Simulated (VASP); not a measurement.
Input of a VASP 6.6.1 run:

INCAR

```
PREC     = Accurate       # precision mode
ENCUT    = 520            # plane-wave cutoff, eV
EDIFF    = 1E-8           # SCF threshold, eV
ISMEAR   = 0              # smearing method
SIGMA    = 0.01           # smearing width, eV
LREAL    = False          # projectors in reciprocal space
LASPH    = True           # aspherical terms in the spheres
NELM     = 60             # most SCF steps
ALGO     = Normal         # electronic algorithm
ISIF     = 2              # what is computed and relaxed
LWAVE    = False          # write WAVECAR
LCHARG   = False          # write CHGCAR
METAGGA  = R2SCAN         # meta-GGA
LMIXTAU  = True         
LCALCEPS = True
```

Contents of KPOINTS:

```
Automatic mesh
0
Gamma
  8 8 8
```

POSCAR

```
GaN
1.0
    0.0000000000      2.2489525411      2.1589944395
    2.2489525411      0.0000000000      2.1589944395
    2.2489525411      2.2489525411      0.0000000000
Ga N
1 1
Direct
    0.0000000000      0.0000000000      0.0000000000
    0.2500000000      0.2500000000      0.2500000000
```

Potentials or basis: VASP PAW PBE potentials, release 64 (Ga_d, N).

Run with:

```sh
$ cat potpaw_PBE.64/Ga_d/POTCAR potpaw_PBE.64/N/POTCAR > POTCAR
$ mpirun -np 1 vasp_std > vasp.out
```

Q: Predict the electronic dielectric tensor (diagonal).

A: 5.27, 5.27, 5.20.

Q: Predict the Born charges (mean of the diagonal).

A: Ga +2.65; N -2.65 e.

Q: What does it give for the band gap on the k mesh?

A: 2.31 eV.

Born effective charge tensors (e):
atom 1, Ga
```
2.67 0.00 0.00
0.00 2.67 0.00
0.00 0.00 2.61
```
atom 2, N
```
-2.67  0.00  0.00
 0.00 -2.67  0.00
 0.00  0.00 -2.61
```

Caveat: the cell differs from its parent crystal (uniaxial z strain -4.0%); the structure was generated, so it needn't be the stable form of GaN.

The VASP run behind this (2 atoms in its input) took 48 min on one MPI rank of Intel Xeon 8259CL. The host was shared with other jobs.
